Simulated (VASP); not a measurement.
## Si31C33 (a cell with a defect): single point with PBEsol

Si31C33 (a cell with a defect):

```
Si C
1.0
     8.71371    0.00000    0.00000
     0.00000    8.71371    0.00000
     0.00000    0.00000    8.71371
Si C
31 33
Direct
  0.99978 0.00029 0.00006
  0.99976 0.00029 0.49997
  0.99975 0.50021 0.00006
  0.99973 0.50024 0.50001
  0.49970 0.00028 0.00004
  0.49971 0.00025 0.50000
  0.49970 0.50023 0.00002
  0.25016 0.25067 0.99971
  0.25379 0.25433 0.49879
  0.25016 0.74996 0.00042
  0.25385 0.74613 0.50150
  0.74943 0.25067 0.00044
  0.74559 0.25438 0.50150
  0.74939 0.74991 0.99963
  0.74555 0.74607 0.49854
  0.25016 0.99995 0.25044
  0.25017 0.00064 0.74972
  0.25376 0.49903 0.25407
  0.25387 0.50173 0.74589
  0.74943 0.00066 0.25044
  0.74940 0.99985 0.74967
  0.74557 0.50174 0.25417
  0.74557 0.49877 0.74587
  0.99940 0.25068 0.25045
  0.00014 0.25066 0.74973
  0.00013 0.74997 0.25043
  0.99935 0.74991 0.74967
  0.49849 0.25434 0.25411
  0.50122 0.25436 0.74591
  0.50120 0.74615 0.25412
  0.49826 0.74604 0.74582
  0.49963 0.50029 0.50004
  0.12507 0.12563 0.12540
  0.12717 0.12769 0.62494
  0.12719 0.62519 0.12749
  0.12471 0.62550 0.62527
  0.62461 0.12774 0.12753
  0.62495 0.12523 0.62528
  0.62497 0.62552 0.12501
  0.61017 0.61066 0.61045
  0.37495 0.37550 0.12516
  0.38948 0.39000 0.61106
  0.37532 0.87332 0.12746
  0.37493 0.87564 0.62526
  0.87276 0.37588 0.12750
  0.87513 0.37547 0.62529
  0.87485 0.87542 0.12539
  0.87279 0.87332 0.62478
  0.37495 0.12538 0.37529
  0.37530 0.12767 0.87308
  0.38944 0.61132 0.38972
  0.37493 0.62551 0.87542
  0.87275 0.12770 0.37567
  0.87483 0.12562 0.87517
  0.87515 0.62552 0.37525
  0.87280 0.62503 0.87310
  0.12484 0.37549 0.37527
  0.12717 0.37586 0.87306
  0.12717 0.87330 0.37564
  0.12505 0.87540 0.87516
  0.61072 0.39012 0.38991
  0.62496 0.37547 0.87544
  0.62496 0.87566 0.37525
  0.62446 0.87333 0.87309
```

```yaml
Program: VASP 6.6.1
Task: single point
Functional: PBEsol
Potentials_or_basis: VASP PAW PBE potentials, release 64 (Si, C)
Cutoff: 520 eV
k_mesh: 1 × 1 × 1, shifted
Occupations: fermi-dirac, width 0.05 eV
Spin: no spin polarisation
```

The pressure is -3.0 GPa, the largest force is 0.132 eV/Å and the band gap on the k mesh is 2.27 eV.

Forces in eV/Å, atoms in the order of the input:
```
Si   0.031  0.038  0.037
Si   0.036  0.033  0.044
Si   0.039  0.044  0.037
Si   0.035  0.039  0.041
Si   0.039  0.038  0.041
Si   0.037  0.036  0.042
Si   0.040  0.042  0.037
Si   0.030  0.036  0.036
Si   0.054  0.052  0.023
Si   0.029  0.031  0.031
Si   0.031  0.050  0.029
Si   0.024  0.036  0.035
Si   0.045  0.037  0.037
Si   0.031  0.039  0.040
Si   0.033  0.032  0.049
Si   0.030  0.035  0.038
Si   0.027  0.032  0.028
Si   0.059  0.019  0.058
Si   0.028  0.029  0.050
Si   0.024  0.036  0.039
Si   0.028  0.039  0.036
Si   0.051  0.035  0.037
Si   0.030  0.045  0.029
Si   0.034  0.034  0.038
Si   0.030  0.035  0.028
Si   0.032  0.030  0.037
Si   0.036  0.035  0.034
Si   0.020  0.061  0.063
Si   0.026  0.033  0.047
Si   0.030  0.048  0.034
Si   0.047  0.038  0.035
C    0.059  0.022  0.032
C   -0.031 -0.035 -0.035
C   -0.041 -0.044 -0.038
C   -0.050 -0.040 -0.052
C   -0.028 -0.034 -0.033
C   -0.032 -0.051 -0.051
C   -0.030 -0.029 -0.036
C   -0.036 -0.038 -0.032
C    0.011  0.025  0.023
C   -0.037 -0.036 -0.042
C   -0.048 -0.040 -0.093
C   -0.028 -0.036 -0.034
C   -0.042 -0.028 -0.029
C   -0.036 -0.036 -0.033
C   -0.028 -0.044 -0.031
C   -0.036 -0.041 -0.040
C   -0.046 -0.048 -0.021
C   -0.034 -0.039 -0.040
C   -0.024 -0.029 -0.035
C   -0.045 -0.095 -0.035
C   -0.042 -0.031 -0.029
C   -0.033 -0.029 -0.039
C   -0.034 -0.037 -0.038
C   -0.033 -0.030 -0.049
C   -0.046 -0.023 -0.046
C   -0.041 -0.032 -0.038
C   -0.031 -0.034 -0.029
C   -0.033 -0.028 -0.036
C   -0.031 -0.040 -0.037
C   -0.091 -0.066 -0.069
C   -0.028 -0.045 -0.030
C   -0.029 -0.029 -0.048
C   -0.012 -0.050 -0.049
```

Stress tensor (GPa, compression positive):
```
-2.97 -0.12 -0.12
-0.12 -2.97 -0.11
-0.12 -0.11 -2.97
```

Levels at points of the mesh, in eV from the valence-band top:
| k point | band 126 | band 127 | band 128 | band 129 | band 130 | band 131 |
| --- | --- | --- | --- | --- | --- | --- |
| (0.25, 0.25, 0.25) | -0.39 | -0.03 | -0.02 | 2.27 | 2.33 | 2.33 |

Run time: 9.1 min on 1 thread of Intel(R) Xeon(R) Platinum 8488C (Sapphire Rapids), with other jobs on the host, peak memory 0.81 GiB.

Caveat: the PAW data sets were made with another functional, which shifts forces and pressure a little.
